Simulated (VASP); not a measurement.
# Ca2PbF6 (Fm-3m) in VASP: further runs

Ca2PbF6 is run at these levels: PBE; tasks: single point, relaxation of cell and atoms.

Everything below comes from runs of VASP 6.6.1. Logs are shortened: lines on timing, memory, paths and dates and some standing lists are left out, and cuts for length are marked.

### Step 1. The cell of the first run

The structure is cubic, space group Fm-3m (No. 225). Conventional cell: a = 8.419 Å, b = 8.419 Å, c = 8.419 Å, α = 90.00°, β = 90.00°, γ = 90.00°. Within 3.9 Å of Ca (site symmetry -43m) lie 12 F at 2.98 Å and 4 Pb at 3.65 Å. Within 3.0 Å of Pb (site symmetry m-3m) lie 6 F at 2.28 Å. F (site symmetry 4mm) has 1 Pb at 2.28 Å and 4 F at 2.72 Å and 4 Ca at 2.98 Å within 3.0 Å.

### Step 2. Single point, PBE (atoms taken out)

The input, INCAR:

```
SYSTEM = Ca2PbF6
ALGO = Normal
EDIFF = 1E-6
ENCUT = 520
GGA = PE
ISIF = 2
ISMEAR = 0
LASPH = .TRUE.
LCHARG = .FALSE.
LREAL = .FALSE.
LWAVE = .FALSE.
NBANDS = 48
NELM = 60
PREC = Accurate
SIGMA = 0.1
```

The input, KPOINTS:

```
k-points
0
G
  4 4 4
  0 0 0
```

The input, POSCAR:

```
Ca2PbF6
1.0
    0.0000000000      4.2096899754      4.2096899754
    4.2096899754      0.0000000000      4.2096899754
    4.2096899754      4.2096899754      0.0000000000
Ca Pb F
2 1 6
Direct
    0.2500000000      0.2500000000      0.2500000000
    0.7500000000      0.7500000000      0.7500000000
    0.0000000000      0.0000000000      0.0000000000
    0.7288009353      0.2711990647      0.2711990647
    0.2711990647      0.7288009353      0.7288009353
    0.2711990647      0.7288009353      0.2711990647
    0.7288009353      0.2711990647      0.7288009353
    0.2711990647      0.2711990647      0.7288009353
    0.7288009353      0.7288009353      0.2711990647
```

Potentials or basis: VASP PAW PBE potentials, release 64 (Ca_sv, Pb_d, F).

Command:

```console
$ cat potpaw_PBE.64/Ca_sv/POTCAR potpaw_PBE.64/Pb_d/POTCAR potpaw_PBE.64/F/POTCAR > POTCAR
$ mpirun -np 1 vasp_std > vasp.out
```

OUTCAR:

```text
SYSTEM = Ca2PbF6
   EDIFF = 1E-6
   ENCUT = 520
   GGA = PE
   ISIF = 2
   ISMEAR = 0
   LASPH = .TRUE.
   LREAL = .FALSE.
   NELM = 60
   PREC = Accurate

 ion  position               nearest neighbor table
   1  0.250  0.250  0.250-   3 3.65   3 3.65   3 3.65   3 3.65
   2  0.750  0.750  0.750-   3 3.65   3 3.65   3 3.65   3 3.65
   3  0.000  0.000  0.000-   4 2.28   5 2.28   6 2.28   7 2.28   8 2.28   9 2.28   2 3.65   2 3.65
                             1 3.65   2 3.65   2 3.65   1 3.65   1 3.65   1 3.65
   4  0.729  0.271  0.271-   3 2.28
   5  0.271  0.729  0.729-   3 2.28
   6  0.271  0.729  0.271-   3 2.28
   7  0.729  0.271  0.729-   3 2.28
   8  0.271  0.271  0.729-   3 2.28
   9  0.729  0.729  0.271-   3 2.28

  LATTYP: Found a face centered cubic cell.
 ALAT       =     8.4193799508

  Lattice vectors:

 A1 = (   0.0000000000,   4.2096899754,   4.2096899754)
 A2 = (   4.2096899754,   0.0000000000,   4.2096899754)
 A3 = (   4.2096899754,   4.2096899754,   0.0000000000)

Analysis of symmetry for initial positions (statically):
=====================================================================
 Subroutine PRICEL returns:
 Original cell was already a primitive cell.

 Routine SETGRP: Setting up the symmetry group for a
 face centered cubic supercell.

 Subroutine GETGRP returns: Found 48 space group operations
 (whereof 48 operations were pure point group operations)
 out of a pool of 48 trial point group operations.

The static configuration has the point symmetry O_h .

Analysis of symmetry for dynamics (positions and initial velocities):
=====================================================================
 Subroutine PRICEL returns:
 Original cell was already a primitive cell.

 Routine SETGRP: Setting up the symmetry group for a
 face centered cubic supercell.

 Subroutine GETGRP returns: Found 48 space group operations
 (whereof 48 operations were pure point group operations)
 out of a pool of 48 trial point group operations.

The dynamic configuration has the point symmetry O_h .

 Subroutine INISYM returns: Found 48 space group operations
 (whereof 48 operations are pure point group operations),
 and found     1 'primitive' translations

----------------------------------------------------------------------------------------

                                     Primitive cell

  volume of cell :     149.2040

  direct lattice vectors                    reciprocal lattice vectors
     0.000000000  4.209689975  4.209689975    -0.118773592  0.118773592  0.118773592
     4.209689975  0.000000000  4.209689975     0.118773592 -0.118773592  0.118773592
     4.209689975  4.209689975  0.000000000     0.118773592  0.118773592 -0.118773592

  length of vectors
     5.953400657  5.953400657  5.953400657     0.205721896  0.205721896  0.205721896

  position of ions in fractional coordinates (direct lattice)
     0.250000000  0.250000000  0.250000000
     0.750000000  0.750000000  0.750000000
     0.000000000  0.000000000  0.000000000
     0.728800935  0.271199065  0.271199065
     0.271199065  0.728800935  0.728800935
     0.271199065  0.728800935  0.271199065
     0.728800935  0.271199065  0.728800935
     0.271199065  0.271199065  0.728800935
     0.728800935  0.728800935  0.271199065

  ion indices of the primitive-cell ions
   primitive index   ion index
                 1           1
                 2           2
                 3           3
                 4           4
                 5           5
                 6           6
                 7           7
                 8           8
                 9           9

----------------------------------------------------------------------------------------

 KPOINTS: k-points

Automatic generation of k-mesh.
 Grid dimensions read from file:
 generate k-points for:    4    4    4

 Generating k-lattice:

  Cartesian coordinates                     Fractional coordinates (reciprocal lattice)
    -0.029693398  0.029693398  0.029693398     0.250000000  0.000000000  0.000000000
     0.029693398 -0.029693398  0.029693398     0.000000000  0.250000000  0.000000000
     0.029693398  0.029693398 -0.029693398     0.000000000  0.000000000  0.250000000

  Length of vectors
     0.051430474  0.051430474  0.051430474

  Shift w.r.t. Gamma in fractional coordinates (k-lattice)
     0.000000000  0.000000000  0.000000000

 Subroutine IBZKPT returns following result:
 ===========================================

 Found      8 irreducible k-points:

 Following reciprocal coordinates:
            Coordinates               Weight
  0.000000  0.000000  0.000000      1.000000
  0.250000  0.000000  0.000000      8.000000
  0.500000  0.000000  0.000000      4.000000
  0.250000  0.250000  0.000000      6.000000
  0.500000  0.250000  0.000000     24.000000
 -0.250000  0.250000  0.000000     12.000000
  0.500000  0.500000  0.000000      3.000000
 -0.250000  0.500000  0.250000      6.000000
   k-points           NKPTS =      8   k-points in BZ     NKDIM =      8   number of bands    NBANDS=     48
   number of dos      NEDOS =    301   number of ions     NIONS =      9
   total plane-waves  NPLWV = 110592
   dimension x,y,z NGX =    48 NGY =   48 NGZ =   48
   dimension x,y,z NGXF=    96 NGYF=   96 NGZF=   96
   ions per type =               2   1   6
   NGX,Y,Z   is equivalent  to a cutoff of  13.40, 13.40, 13.40 a.u.
   NGXF,Y,Z  is equivalent  to a cutoff of  26.81, 26.81, 26.81 a.u.
 SYSTEM =  Ca2PbF6
   PREC   = accura    normal or accurate (medium, high low for compatibility)
   ISTART =      0    job   : 0-new  1-cont  2-samecut
   ICHARG =      2    charge: 1-file 2-atom 10-const
   ISPIN  =      1    spin polarized calculation?
   LNONCOLLINEAR =      F non collinear calculations
   LSORBIT =      F    spin-orbit coupling
   LASPH  =      T    aspherical Exc in radial PAW
   ENCUT  =  520.0 eV  38.22 Ry    6.18 a.u.  11.07 11.07 11.07*2*pi/ulx,y,z
   NELM   =     60;   NELMIN=  2; NELMDL= -5     # of ELM steps
   EDIFF  = 0.1E-05   stopping-criterion for ELM
   LREAL  =      F    real-space projection
   EDIFFG = 0.1E-04   stopping-criterion for IOM
   NSW    =      0    number of steps for IOM
   IBRION =     -1    ionic relax: 0-MD 1-quasi-New 2-CG
   NFREE  =      0    steps in history (QN), initial steepest desc. (CG)
   ISIF   =      2    stress and relaxation
   ISYM   =      2    0-nonsym 1-usesym 2-fastsym
   POTIM  = 0.5000    time-step for ionic-motion
   TEBEG  =    0.0;   TEEND  =   0.0 temperature during run
   PSTRESS=    0.0 pullay stress
   NELECT =      76.0000    total number of electrons
   NUPDOWN=      -1.0000    fix difference up-down
   EMIN   =  10.00;   EMAX   =-10.00  energy-range for DOS
   EFERMI =   0.00;   METHOD = LEGACY
   ISMEAR =     0;   SIGMA  =   0.10  broadening in eV -4-tet -1-fermi 0-gaus
   EFERMI_NEDOS =   21; number of points for ismear=-14 and -15
   IALGO  =     38    algorithm
   IMIX   =      4    mixing-type and parameters
     AMIX     =   0.40;   BMIX     =  1.00
     AMIX_MAG =   1.60;   BMIX_MAG =  1.00
  volume/ion in A,a.u.               =      16.58       111.88
  Fermi-wavevector in a.u.,A,eV,Ry     =   1.307432  2.470689 23.257521  1.709380
  Thomas-Fermi vector in A             =   2.438167
   LORBIT       =      0    0 simple, 1 ext, 2 COOP (PROOUT), +10 PAW based schemes
   GGA     = PE    functional components
   LHFCALC =     F    Hartree Fock is set to
   AEXX    =    0.0000 exact exchange contribution
   IVDW    =     0    specifies the selected vdW correction
   LEPSILON=     F    determine dielectric tensor
   LRPA    =     F    only Hartree local field effects (RPA)
 non-spin polarized calculation
 Gauss-broadening in eV      SIGMA  =   0.10
  energy-cutoff  :      520.00
  volume of cell :      149.20
 maximum number of plane-waves:      4044
 NGX is ok and might be reduce to    48

 number of electron      76.0000053 magnetization

 Free energy of the ion-electron system (eV)
  ---------------------------------------------------
  ext. energy  EPLUGINS =         0.00000000
  ---------------------------------------------------
  free energy    TOTEN  =       -41.55789466 eV

  energy without entropy =      -41.55789466  energy(sigma->0) =      -41.55789466

 E-fermi :   3.2220     XC(G=0):  -9.1977

 val. band max:        2.6806031829   @ k =  -0.2500   0.5000   0.2500
 cond. band min:       4.9255089960   @ k =   0.0000   0.0000   0.0000
 fundamental gap:      2.2449058131
 Fermi energy:         3.2219762109

 k-point     1 :       0.0000    0.0000    0.0000
  band No.  band energies     occupation
      1     -39.9234      2.00000
      2     -39.9191      2.00000
      3     -20.8381      2.00000
      4     -20.8381      2.00000
      5     -20.8381      2.00000
      6     -20.8155      2.00000
[... 40 lines left out ...]
     47       5.9481      0.00000
     48       6.4030      0.00000

 k-point     2 :       0.2500    0.0000    0.0000
  band No.  band energies     occupation
      1     -39.9227      2.00000
      2     -39.9197      2.00000
      3     -20.8541      2.00000
      4     -20.8454      2.00000
      5     -20.8394      2.00000
      6     -20.8394      2.00000
[... 40 lines left out ...]
     47       6.0714      0.00000
     48       6.2751      0.00000

 k-point     3 :       0.5000    0.0000    0.0000
  band No.  band energies     occupation
      1     -39.9212      2.00000
      2     -39.9212      2.00000
      3     -20.8721      2.00000
      4     -20.8694      2.00000
      5     -20.8372      2.00000
      6     -20.8372      2.00000
[... 244 lines left out ...]
     47       6.2478      0.00000
     48       6.5080      0.00000

 k-point     8 :      -0.2500    0.5000    0.2500
  band No.  band energies     occupation
      1     -39.9212      2.00000
      2     -39.9212      2.00000
      3     -20.9065      2.00000
      4     -20.9016      2.00000
      5     -20.8452      2.00000
      6     -20.8452      2.00000
[... 40 lines left out ...]
     47       6.2163      0.00000
     48       6.2163      0.00000

------------------------ aborting loop because EDIFF is reached ----------------------------------------

  FORCE on cell =-STRESS in cart. coord.  units (eV):
  Direction    XX          YY          ZZ          XY          YZ          ZX
  --------------------------------------------------------------------------------------
  -------------------------------------------------------------------------------------
  Total       -0.4943953     -0.4943953     -0.4943953      0.0000000     -0.0000000     -0.0000000
  in kB       -5.3089006     -5.3089006     -5.3089006      0.0000000     -0.0000000     -0.0000000
  external PRESSURE =      -5.3089006 kB  Pullay stress =       0.0000000 kB

 VOLUME and BASIS-vectors are now :
 -----------------------------------------------------------------------------
  energy-cutoff  :      520.00
  volume of cell :      149.20
      direct lattice vectors                 reciprocal lattice vectors
     0.000000000  4.209689975  4.209689975    -0.118773592  0.118773592  0.118773592
     4.209689975  0.000000000  4.209689975     0.118773592 -0.118773592  0.118773592
     4.209689975  4.209689975  0.000000000     0.118773592  0.118773592 -0.118773592

 POSITION                                       TOTAL-FORCE (eV/Angst)
 -----------------------------------------------------------------------------------
      2.10484      2.10484      2.10484         0.000000      0.000000      0.000000
      6.31453      6.31453      6.31453        -0.000000     -0.000000      0.000000
      0.00000      0.00000      0.00000         0.000000     -0.000000      0.000000
      2.28333      4.20969      4.20969         0.049126      0.000000      0.000000
      6.13605      4.20969      4.20969        -0.049126      0.000000      0.000000
      4.20969      2.28333      4.20969         0.000000      0.049126      0.000000
      4.20969      6.13605      4.20969         0.000000     -0.049126      0.000000
      4.20969      4.20969      2.28333         0.000000      0.000000      0.049126
      4.20969      4.20969      6.13605         0.000000      0.000000     -0.049126
 -----------------------------------------------------------------------------------
    total drift:                                0.000000      0.000000     -0.000000

  FREE ENERGIE OF THE ION-ELECTRON SYSTEM (eV)
  ---------------------------------------------------
  free  energy   TOTEN  =       -41.5578946643 eV

  energy  without entropy=      -41.5578946643  energy(sigma->0) =      -41.55789466
```

Wall time 46 s (1 thread of Intel Xeon 6975P-C (Granite Rapids), shared host); peak memory 0.33 GiB.

Results:

- Free energy: -41.5579 eV
- Pressure: -0.5 GPa
- Largest force: 0.049 eV/Å
- Band gap on the k mesh: 2.24 eV (least direct gap 2.56 eV)

Forces in eV/Å, atoms in the order of the input:
```
Ca   0.000  0.000  0.000
Ca   0.000  0.000  0.000
Pb   0.000  0.000  0.000
F    0.049  0.000  0.000
F   -0.049  0.000  0.000
F    0.000  0.049  0.000
F    0.000 -0.049  0.000
F    0.000  0.000  0.049
F    0.000  0.000 -0.049
```

Caveat: the cell differs from its parent crystal (atoms taken out); spin-orbit coupling is left out, which moves the levels of the heavy elements. A k mesh can miss the band edges.

### Step 3. Single point, PBE (atoms taken out)

The input, INCAR:

```
PREC = Accurate ; ENCUT = 520
EDIFF = 1E-6 ; ISMEAR = 0
SIGMA = 0.1 ; LREAL = False
LASPH = True ; NELM = 100
ALGO = Normal ; ISIF = 2
LWAVE = False ; LCHARG = False
GGA = PE ; NBANDS = 48
```

The input, KPOINTS:

```
Automatic mesh
0
Gamma
  4 4 4
```

The input, POSCAR:

```
Ca2PbF6
1.0
    0.0000000000      4.4815187600      4.4815187600
    4.4815187600      0.0000000000      4.4815187600
    4.4815187600      4.4815187600      0.0000000000
Ca Pb F
2 1 6
Direct
    0.2500000000      0.2500000000      0.2500000000
    0.7500000000      0.7500000000      0.7500000000
    0.0000000000      0.0000000000      0.0000000000
    0.7500000000      0.2500000000      0.2500000000
    0.2500000000      0.7500000000      0.7500000000
    0.2500000000      0.7500000000      0.2500000000
    0.7500000000      0.2500000000      0.7500000000
    0.2500000000      0.2500000000      0.7500000000
    0.7500000000      0.7500000000      0.2500000000
```

Potentials or basis: VASP PAW PBE potentials, release 64 (Ca_sv, Pb_d, F).

Command:

```console
$ cat potpaw_PBE.64/Ca_sv/POTCAR potpaw_PBE.64/Pb_d/POTCAR potpaw_PBE.64/F/POTCAR > POTCAR
$ mpirun -np 1 vasp_std > vasp.out
```

It took 50 s on 1 thread of Intel Xeon 6975P-C (Granite Rapids), shared host; peak memory 0.34 GiB.

It converged, with:

```
Free energy            : -40.5686 eV
Pressure               : -1.8 GPa
Band gap on the k mesh : 1.54 eV (least direct gap 1.72 eV)
```

Levels at points of the mesh, in eV from the valence-band top:
```
           k point  band 36  band 37  band 38  band 39  band 40  band 41
(0.00, 0.00, 0.00)    -3.17    -3.17    -1.04     1.54     1.54     1.78
(0.50, 0.00, 0.00)    -3.27    -3.27    -0.18     1.90     2.01     2.01
(0.50, 0.50, 0.00)    -3.50    -3.18    -0.01     1.70     1.94     2.12
```

Caveat: the cell differs from its parent crystal (atoms taken out); spin-orbit coupling is left out, which moves the levels of the heavy elements.

### Step 4. Single point, PBE (atoms taken out)

The input, INCAR:

```
PREC = Accurate ; ENCUT = 520
EDIFF = 1E-6 ; ISMEAR = 0
SIGMA = 0.02 ; LREAL = F
LASPH = T ; NELM = 60
ALGO = Normal ; ISIF = 2
LWAVE = F ; LCHARG = F
GGA = PE ; NBANDS = 48
```

The input, KPOINTS:

```
Automatic mesh
0
Gamma
  6 6 6
```

The input, POSCAR:

```
Ca2PbF6
1.0
    0.0000000000      4.1941122882      4.1941122882
    4.1941122882      0.0000000000      4.1941122882
    4.1941122882      4.1941122882      0.0000000000
Ca Pb F
2 1 6
Direct
    0.2500000000      0.2500000000      0.2500000000
    0.7500000000      0.7500000000      0.7500000000
    0.0000000000      0.0000000000      0.0000000000
    0.7279843535      0.2720156465      0.2720156465
    0.2720156465      0.7279843535      0.7279843535
    0.2720156465      0.7279843535      0.2720156465
    0.7279843535      0.2720156465      0.7279843535
    0.2720156465      0.2720156465      0.7279843535
    0.7279843535      0.7279843535      0.2720156465
```

Command:

```console
$ cat potpaw_PBE.64/Ca_sv/POTCAR potpaw_PBE.64/Pb_d/POTCAR potpaw_PBE.64/F/POTCAR > POTCAR
$ mpirun -np 1 vasp_std > vasp.out
```

Run time: 75 s. Hardware: 1 thread of Intel Xeon 6975P-C (Granite Rapids), shared host; peak memory 0.37 GiB.

The run converged. Its results:

| Property | Result |
| --- | --- |
| Free energy | -41.5597 eV |
| Pressure | -0.1 GPa |
| Largest force | 0.016 eV/Å |
| Band gap on the k mesh | 2.26 eV (least direct gap 2.58 eV) |

Forces in eV/Å, atoms in the order of the input:
```
Ca   0.000  0.000  0.000
Ca   0.000  0.000  0.000
Pb   0.000  0.000  0.000
F    0.016  0.000  0.000
F   -0.016  0.000  0.000
F    0.000  0.016  0.000
F    0.000 -0.016  0.000
F    0.000  0.000  0.016
F    0.000  0.000 -0.016
```

Levels at points of the mesh, in eV from the valence-band top:
```csv
k point,band 34,band 35,band 36,band 37,band 38,band 39,band 40,band 41,band 42,band 43
"(0.00, 0.00, 0.00)",-3.03,-3.03,-2.72,-2.72,-1.29,2.26,2.26,2.45,2.45,2.45
"(0.50, 0.00, 0.00)",-3.18,-3.18,-2.87,-2.87,-0.22,2.70,2.79,2.79,3.07,3.07
"(0.50, 0.50, 0.00)",-3.39,-3.39,-3.07,-2.72,-0.01,2.57,2.85,3.16,3.16,3.35
```

Caveat: the cell differs from its parent crystal (atoms taken out); spin-orbit coupling is left out, which moves the levels of the heavy elements. A k mesh can miss the band edges.

[end of part 1 of 2]
